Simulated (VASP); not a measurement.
# Be3Se2S (P4mm) in VASP: single point with PBE

Aim: the single point of Be3Se2S with PBE.

All numbers are computed with VASP 6.6.1; they aren't measurements. Logs are shortened: lines on timing, memory, paths and dates and some standing lists are left out, and cuts for length are marked.

## (1) The cell of the first run

Symmetry: P4mm, No. 99, tetragonal system. The conventional cell has a = 3.459 Å, b = 3.459 Å, c = 9.340 Å, α = 90.00°, β = 90.00°, γ = 90.00°. Within 2.9 Å of Be (site symmetry 2mm) lie 4 Se at 2.21 Å and 4 Be at 2.45 Å. Be (site symmetry 4mm) has 1 Se at 2.44 Å and 4 S at 2.46 Å within 3.2 Å. Se (site symmetry 4mm) has 5 Be at 2.21 to 2.44 Å within 2.9 Å. Se (site symmetry 4mm) has 4 Be at 2.21 Å within 2.9 Å. S (site symmetry 4mm) has 4 Be at 2.46 Å within 3.2 Å.

The cell was generated, and may not be a known phase.

## (2) Single point, PBE

Contents of INCAR:

```
SYSTEM = Be3Se2S
PREC = Accurate
ENCUT = 600
EDIFF = 1E-6
ISMEAR = 0
SIGMA = 0.15
LREAL = .FALSE.
LASPH = .TRUE.
NELM = 120
ALGO = Normal
ISIF = 2
LWAVE = .FALSE.
LCHARG = .TRUE.
GGA = PE
LELF = .TRUE.
LVHAR = .TRUE.
NBANDS = 21
GGA_COMPAT = .FALSE.
```

Contents of KPOINTS:

```
regular mesh
0
G
  3 3 2
  0 0 0
```

Contents of POSCAR:

```
Be3Se2S
1.0
    3.4586775490      0.0000000000      0.0000000000
    0.0000000000      3.4586775490      0.0000000000
    0.0000000000      0.0000000000      9.3401097988
Be Se S
3 2 1
Direct
    0.5000000000      0.0000000000      0.9734493637
    0.0000000000      0.5000000000      0.9734493637
    0.5000000000      0.5000000000      0.5651139359
    0.5000000000      0.5000000000      0.8262650252
    0.0000000000      0.0000000000      0.1212163197
    0.0000000000      0.0000000000      0.5405079919
```

Potentials or basis: VASP PAW PBE potentials, release 64 (Be, Se, S).

Started as:

```console
$ cat potpaw_PBE.64/Be/POTCAR potpaw_PBE.64/Se/POTCAR potpaw_PBE.64/S/POTCAR > POTCAR
$ mpirun -np 1 vasp_std > vasp.out
```

OUTCAR:

```text
SYSTEM = Be3Se2S
   PREC = Accurate
   ENCUT = 600
   EDIFF = 1E-6
   ISMEAR = 0
   LREAL = .FALSE.
   LASPH = .TRUE.
   NELM = 120
   ISIF = 2
   GGA = PE

 ion  position               nearest neighbor table
   1  0.500  0.000  0.973-   4 2.21   4 2.21   5 2.21   5 2.21
   2  0.000  0.500  0.973-   4 2.21   4 2.21   5 2.21   5 2.21
   3  0.500  0.500  0.565-   4 2.44   6 2.46   6 2.46   6 2.46   6 2.46
   4  0.500  0.500  0.826-   1 2.21   2 2.21   1 2.21   2 2.21   3 2.44
   5  0.000  0.000  0.121-   1 2.21   2 2.21   2 2.21   1 2.21
   6  0.000  0.000  0.541-   3 2.46   3 2.46   3 2.46   3 2.46

  LATTYP: Found a simple tetragonal cell.
 ALAT       =     3.4586775490
 C/A-ratio  =     2.7004858552

  Lattice vectors:

 A1 = (   3.4586775490,   0.0000000000,   0.0000000000)
 A2 = (   0.0000000000,   3.4586775490,   0.0000000000)
 A3 = (   0.0000000000,   0.0000000000,   9.3401097988)

Analysis of symmetry for initial positions (statically):
=====================================================================
 Subroutine PRICEL returns:
 Original cell was already a primitive cell.

 Routine SETGRP: Setting up the symmetry group for a
 simple tetragonal supercell.

 Subroutine GETGRP returns: Found  8 space group operations
 (whereof  8 operations were pure point group operations)
 out of a pool of 16 trial point group operations.

The static configuration has the point symmetry C_4v.

Analysis of symmetry for dynamics (positions and initial velocities):
=====================================================================
 Subroutine PRICEL returns:
 Original cell was already a primitive cell.

 Routine SETGRP: Setting up the symmetry group for a
 simple tetragonal supercell.

 Subroutine GETGRP returns: Found  8 space group operations
 (whereof  8 operations were pure point group operations)
 out of a pool of 16 trial point group operations.

The dynamic configuration has the point symmetry C_4v.

 Subroutine INISYM returns: Found  8 space group operations
 (whereof  8 operations are pure point group operations),
 and found     1 'primitive' translations

----------------------------------------------------------------------------------------

                                     Primitive cell

  volume of cell :     111.7306

  direct lattice vectors                    reciprocal lattice vectors
     3.458677549  0.000000000  0.000000000     0.289127849  0.000000000  0.000000000
     0.000000000  3.458677549  0.000000000     0.000000000  0.289127849  0.000000000
     0.000000000  0.000000000  9.340109799     0.000000000  0.000000000  0.107065123

  length of vectors
     3.458677549  3.458677549  9.340109799     0.289127849  0.289127849  0.107065123

  position of ions in fractional coordinates (direct lattice)
     0.500000000  0.000000000  0.973449364
     0.000000000  0.500000000  0.973449364
     0.500000000  0.500000000  0.565113936
     0.500000000  0.500000000  0.826265025
     0.000000000  0.000000000  0.121216320
     0.000000000  0.000000000  0.540507992

  ion indices of the primitive-cell ions
   primitive index   ion index
                 1           1
                 2           2
                 3           3
                 4           4
                 5           5
                 6           6

----------------------------------------------------------------------------------------

 KPOINTS: regular mesh

Automatic generation of k-mesh.
 Grid dimensions read from file:
 generate k-points for:    3    3    2

 Generating k-lattice:

  Cartesian coordinates                     Fractional coordinates (reciprocal lattice)
     0.096375950  0.000000000  0.000000000     0.333333333  0.000000000  0.000000000
     0.000000000  0.096375950  0.000000000     0.000000000  0.333333333  0.000000000
     0.000000000  0.000000000  0.053532561     0.000000000  0.000000000  0.500000000

  Length of vectors
     0.096375950  0.096375950  0.053532561

  Shift w.r.t. Gamma in fractional coordinates (k-lattice)
     0.000000000  0.000000000  0.000000000

 Subroutine IBZKPT returns following result:
 ===========================================

 Found      6 irreducible k-points:

 Following reciprocal coordinates:
            Coordinates               Weight
  0.000000  0.000000  0.000000      1.000000
  0.333333  0.000000  0.000000      4.000000
  0.333333  0.333333  0.000000      4.000000
  0.000000  0.000000  0.500000      1.000000
  0.333333  0.000000  0.500000      4.000000
  0.333333  0.333333  0.500000      4.000000
   k-points           NKPTS =      6   k-points in BZ     NKDIM =      6   number of bands    NBANDS=     21
   number of dos      NEDOS =    301   number of ions     NIONS =      6
   total plane-waves  NPLWV =  62720
   dimension x,y,z NGX =    28 NGY =   28 NGZ =   80
   dimension x,y,z NGXF=    56 NGYF=   56 NGZF=  160
   ions per type =               3   2   1
   NGX,Y,Z   is equivalent  to a cutoff of  13.46, 13.46, 14.24 a.u.
   NGXF,Y,Z  is equivalent  to a cutoff of  26.92, 26.92, 28.48 a.u.
 SYSTEM =  Be3Se2S
   PREC   = accura    normal or accurate (medium, high low for compatibility)
   ISTART =      0    job   : 0-new  1-cont  2-samecut
   ICHARG =      2    charge: 1-file 2-atom 10-const
   ISPIN  =      1    spin polarized calculation?
   LNONCOLLINEAR =      F non collinear calculations
   LSORBIT =      F    spin-orbit coupling
   LASPH  =      T    aspherical Exc in radial PAW
   ENCUT  =  600.0 eV  44.10 Ry    6.64 a.u.   6.91  6.91 18.65*2*pi/ulx,y,z
   NELM   =    120;   NELMIN=  2; NELMDL= -5     # of ELM steps
   EDIFF  = 0.1E-05   stopping-criterion for ELM
   LREAL  =      F    real-space projection
   EDIFFG = 0.1E-04   stopping-criterion for IOM
   NSW    =      0    number of steps for IOM
   IBRION =     -1    ionic relax: 0-MD 1-quasi-New 2-CG
   NFREE  =      0    steps in history (QN), initial steepest desc. (CG)
   ISIF   =      2    stress and relaxation
   ISYM   =      2    0-nonsym 1-usesym 2-fastsym
   POTIM  = 0.5000    time-step for ionic-motion
   TEBEG  =    0.0;   TEEND  =   0.0 temperature during run
   PSTRESS=    0.0 pullay stress
   NELECT =      24.0000    total number of electrons
   NUPDOWN=      -1.0000    fix difference up-down
   EMIN   =  10.00;   EMAX   =-10.00  energy-range for DOS
   EFERMI =   0.00;   METHOD = LEGACY
   ISMEAR =     0;   SIGMA  =   0.15  broadening in eV -4-tet -1-fermi 0-gaus
   EFERMI_NEDOS =   21; number of points for ismear=-14 and -15
   IALGO  =     38    algorithm
   IMIX   =      4    mixing-type and parameters
     AMIX     =   0.40;   BMIX     =  1.00
     AMIX_MAG =   1.60;   BMIX_MAG =  1.00
  volume/ion in A,a.u.               =      18.62       125.67
  Fermi-wavevector in a.u.,A,eV,Ry     =   0.980440  1.852764 13.078782  0.961263
  Thomas-Fermi vector in A             =   2.111371
   LORBIT       =      0    0 simple, 1 ext, 2 COOP (PROOUT), +10 PAW based schemes
   GGA     = PE    functional components
   LHFCALC =     F    Hartree Fock is set to
   AEXX    =    0.0000 exact exchange contribution
   IVDW    =     0    specifies the selected vdW correction
   LEPSILON=     F    determine dielectric tensor
   LRPA    =     F    only Hartree local field effects (RPA)
 non-spin polarized calculation
 Gauss-broadening in eV      SIGMA  =   0.15
  energy-cutoff  :      600.00
  volume of cell :      111.73
 maximum number of plane-waves:      3760
 NGX is ok and might be reduce to    28

 number of electron      24.0000000 magnetization

 Free energy of the ion-electron system (eV)
  ---------------------------------------------------
  ext. energy  EPLUGINS =         0.00000000
  ---------------------------------------------------
  free energy    TOTEN  =       -24.38064627 eV

  energy without entropy =      -24.38064627  energy(sigma->0) =      -24.38064627

 E-fermi :   3.6603     XC(G=0):  -8.7145

 val. band max:        2.9892511989   @ k =   0.3333   0.0000   0.5000
 cond. band min:       4.7883112126   @ k =   0.0000   0.0000   0.0000
 fundamental gap:      1.7990600137
 Fermi energy:         3.6602688598

 k-point     1 :       0.0000    0.0000    0.0000
  band No.  band energies     occupation
      1     -12.0956      2.00000
      2     -10.7718      2.00000
      3      -8.7949      2.00000
      4      -2.8028      2.00000
      5      -0.6879      2.00000
      6      -0.6879      2.00000
[... 13 lines left out ...]
     20       9.1774      0.00000
     21      10.0220      0.00000

 k-point     2 :       0.3333    0.0000    0.0000
  band No.  band energies     occupation
      1     -11.3858      2.00000
      2     -10.5139      2.00000
      3      -8.2943      2.00000
      4      -3.4405      2.00000
      5      -3.0635      2.00000
      6      -1.2598      2.00000
[... 13 lines left out ...]
     20       9.2505      0.00000
     21       9.6224      0.00000

 k-point     3 :       0.3333    0.3333    0.0000
  band No.  band energies     occupation
      1     -10.7799      2.00000
      2     -10.1710      2.00000
      3      -7.7474      2.00000
      4      -2.7760      2.00000
      5      -2.5771      2.00000
      6      -2.4651      2.00000
[... 13 lines left out ...]
     20      10.6164      0.00000
     21      11.3143      0.00000

 k-point     4 :       0.0000    0.0000    0.5000
  band No.  band energies     occupation
      1     -12.0927      2.00000
      2     -10.7829      2.00000
      3      -8.7765      2.00000
      4      -2.9465      2.00000
      5      -0.6863      2.00000
      6      -0.6863      2.00000
[... 13 lines left out ...]
     20       9.0782      0.00000
     21      10.0311      0.00000

 k-point     5 :       0.3333    0.0000    0.5000
  band No.  band energies     occupation
      1     -11.3839      2.00000
      2     -10.5182      2.00000
      3      -8.2900      2.00000
      4      -3.4335      2.00000
      5      -3.0697      2.00000
      6      -1.1786      2.00000
[... 13 lines left out ...]
     20       9.1428      0.00000
     21       9.2700      0.00000

 k-point     6 :       0.3333    0.3333    0.5000
  band No.  band energies     occupation
      1     -10.7788      2.00000
      2     -10.1726      2.00000
      3      -7.7468      2.00000
      4      -2.7898      2.00000
      5      -2.5722      2.00000
      6      -2.4364      2.00000
[... 13 lines left out ...]
     20      10.7736      0.00000
     21      11.3000      0.00000

------------------------ aborting loop because EDIFF is reached ----------------------------------------

  FORCE on cell =-STRESS in cart. coord.  units (eV):
  Direction    XX          YY          ZZ          XY          YZ          ZX
  --------------------------------------------------------------------------------------
  -------------------------------------------------------------------------------------
  Total        0.1255557      0.1255557      0.6388523      0.0000000      0.0000000      0.0000000
  in kB        1.8004237      1.8004237      9.1609160      0.0000000      0.0000000      0.0000000
  external PRESSURE =       4.2539211 kB  Pullay stress =       0.0000000 kB

 VOLUME and BASIS-vectors are now :
 -----------------------------------------------------------------------------
  energy-cutoff  :      600.00
  volume of cell :      111.73
      direct lattice vectors                 reciprocal lattice vectors
     3.458677549  0.000000000  0.000000000     0.289127849  0.000000000  0.000000000
     0.000000000  3.458677549  0.000000000     0.000000000  0.289127849  0.000000000
     0.000000000  0.000000000  9.340109799     0.000000000  0.000000000  0.107065123

 POSITION                                       TOTAL-FORCE (eV/Angst)
 -----------------------------------------------------------------------------------
      1.72934      0.00000      9.09212         0.000000     -0.000000      0.009131
      0.00000      1.72934      9.09212         0.000000      0.000000      0.009131
      1.72934      1.72934      5.27823         0.000000     -0.000000     -0.078048
      1.72934      1.72934      7.71741         0.000000      0.000000     -0.025064
      0.00000      0.00000      1.13217         0.000000     -0.000000      0.045220
      0.00000      0.00000      5.04840         0.000000      0.000000      0.039630
 -----------------------------------------------------------------------------------
    total drift:                                0.000000      0.000000      0.000234

  FREE ENERGIE OF THE ION-ELECTRON SYSTEM (eV)
  ---------------------------------------------------
  free  energy   TOTEN  =       -24.3806462682 eV

  energy  without entropy=      -24.3806462681  energy(sigma->0) =      -24.38064627
```

Wall time 22 s (1 thread of Intel Xeon 8481C, shared host); peak memory 0.24 GiB.

What came out:

```yaml
Free_energy: -24.3806 eV
Pressure: 0.4 GPa
Largest_force: 0.078 eV/Å
Band_gap_on_the_k_mesh: 1.80 eV (least direct gap 2.38 eV)
```

Forces on the atoms (eV/Å):
```
Be   0.000  0.000  0.009
Be   0.000  0.000  0.009
Be   0.000  0.000 -0.078
Se   0.000  0.000 -0.025
Se   0.000  0.000  0.045
S    0.000  0.000  0.040
```

Stress tensor (GPa, compression positive):
```
0.18 0.00 0.00
0.00 0.18 0.00
0.00 0.00 0.92
```

Caveat: the k points lie up to 0.61 Å⁻¹ apart; this functional lacks dispersion, which binds layers or chains, so the pressure and a relaxed spacing across them are unreliable. A k mesh can miss the band edges.
